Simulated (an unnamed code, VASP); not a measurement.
One calculation of WS2, two programs

INCAR

```
  PREC = Accurate
  ENCUT = 520
  EDIFF = 1E-8
  ISMEAR = -1
  SIGMA = 0.08
  LREAL = False
  LASPH = True
  NELM = 60
  ALGO = Normal
  ISIF = 2
  LWAVE = False
  LCHARG = False
  LEFG = True
  NBANDS = 20
```

The input KPOINTS:

```
regular mesh
0
Gamma
  13 13 13
```

Contents of POSCAR:

```
WS2
1.0
    1.5790003843      0.9116362969      6.3482299000
   -1.5790003843      0.9116362969      6.3482299000
    0.0000000000     -1.8232725938      6.3482299000
W S
1 2
Direct
    0.0000000000      0.0000000000      0.0000000000
    0.7503000000      0.7503000000      0.7503000000
    0.5810000000      0.5810000000      0.5810000000
```

Input for the unnamed code:

```yaml
crystal:
  lattice:
    - [1.5790003843, 0.9116362969, 6.3482299]
    - [-1.5790003843, 0.9116362969, 6.3482299]
    - [0.0, -1.8232725938, 6.3482299]
  atoms:
    - { symbol: W, position: [0.0, 0.0, 0.0] }
    - { symbol: S, position: [0.7503, 0.7503, 0.7503] }
    - { symbol: S, position: [0.581, 0.581, 0.581] }
kpoints:
  mp_grid: { grid: [13, 13, 13] }
scf:
  occupations: { method: fermi_dirac, width: 0.08 }
hamiltonian:
  xc: lda
  pseudopotentials: { kind: all_electron, datasets: crystal }
output:
  forces: true
  stress: true
  eigenvalues: true
  efg: { contact_densities: true }
```

Change from the starting cell: zz strain of +3 %, crystal datasets.

Alike in both runs: task electric field gradients; functional LDA; k mesh 13 × 13 × 13; occupations fermi-dirac, width 0.08 eV; no spin polarisation.

```csv
,VASP,unnamed code
version,VASP 6.6.1,unnamed code
potentials or method,"VASP PAW LDA potentials, release 64 (W_sv, S), cutoff 520 eV","all-electron PAW with datasets made for the crystal, scalar-relativistic"
```

```csv
,VASP,unnamed code,unnamed code less VASP
pressure (GPa),-8.0,-8.3,-0.30
"traceless stress, the component that is largest in VASP (GPa)",-3.45,-3.46,-0.017
rms of the force components (eV/Å),0.557,0.574,+0.0170
size of Vzz on the site where it differs most (V/Å²),136.7,145.2,+8.46
```

LDA's correlation is that of Perdew and Zunger in VASP and of Perdew and Wang (1992) in the unnamed code. Atom by atom the forces differ by 0.019 eV/Å (rms over components). The unnamed code ran all-electron here, and VASP with PAW potentials.

Spin-orbit coupling is off throughout.

How long it took:

- unnamed code: 80 s of wall time on 1 thread of an Arm Neoverse V2, started by `dft run input.yaml --threads 1 --pin off --max-ram 6144MiB --backend cpu --events-out ev --progress --plain --runs-dir out`.

Each time is that of a single run on a host shared with other jobs, which can slow it. A run may also have computed things that aren't shown. The unnamed code was a development build. These times show the scale of the cost.
